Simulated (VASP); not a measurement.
Crystal: Co.

```
Co
1.0
     0.00000    1.74278    1.74278
     1.74278    0.00000    1.74278
     1.74278    1.74278    0.00000
Co
1
Direct
  0.00000 0.00000 0.00000
```

Program: VASP 6.6.1. Alike in all runs: task single point; level RPBE; potentials or basis VASP PAW PBE potentials, release 64 (Co); no spin polarisation; cell as given; cutoff (eV) 600; smearing fermi-dirac 0.1 eV. Hardware: 1 thread of Intel Xeon 8259CL, on a shared host.

**Question.** Order these runs on this cell by their wall time, lowest first.
A. k mesh 15 × 15 × 15
B. k mesh 17 × 17 × 17
C. k mesh 25 × 25 × 25

**Answer.** A (13 s), B (27 s), C (78 s).

Caveats: the run has no spin polarisation.
